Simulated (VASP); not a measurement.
Wanted: the native input for a VASP 6.6.1 run.

```
Task                   : single point
Functional             : LDA
Potentials or basis    : VASP PAW LDA potentials, release 64 (Pb_d, Te)
Cutoff                 : 500 eV
k mesh                 : 4 × 4 × 4
Occupations            : gaussian, width 0.01 eV
Spin                   : no spin polarisation
Dipole correction      : no
Further INCAR settings : ALGO = Normal; EDIFF = 1e-06; NBANDS = 17
```

The structure of TePb lies in POSCAR:

```
TePb
1.0
    0.0000000000      3.2678368520      3.2678368520
    3.2678368520      0.0000000000      3.2678368520
    3.2678368520      3.2678368520      0.0000000000
Pb Te
1 1
Direct
    0.0000000000      0.0000000000      0.0000000000
    0.5000000000      0.5000000000      0.5000000000
```

The input as run:

INCAR

```
SYSTEM = TePb
PREC = Accurate
ENCUT = 500
EDIFF = 1E-6
ISMEAR = 0
SIGMA = 0.01
LREAL = .FALSE.
LASPH = .TRUE.
NELM = 120
ALGO = Normal
ISIF = 2
LWAVE = .FALSE.
LCHARG = .FALSE.
NBANDS = 17
GGA_COMPAT = .FALSE.
```

KPOINTS

```
Automatic mesh
0
G
  4 4 4
  0 0 0
```

Potentials or basis: VASP PAW LDA potentials, release 64 (Pb_d, Te).

Run with:

```bash
$ cat potpaw_LDA.64/Pb_d/POTCAR potpaw_LDA.64/Te/POTCAR > POTCAR
$ mpirun -np 1 vasp_std > vasp.out
```

It gave:

```json
{"Pressure": "-2.9 GPa", "Band gap on the k mesh": "0.70 eV, direct"}
```

Caveat: spin-orbit coupling is left out, which moves the levels of the heavy elements.

Wall time 17 s on 1 thread of Intel Xeon 8259CL (shared host), peak memory 0.17 GiB.
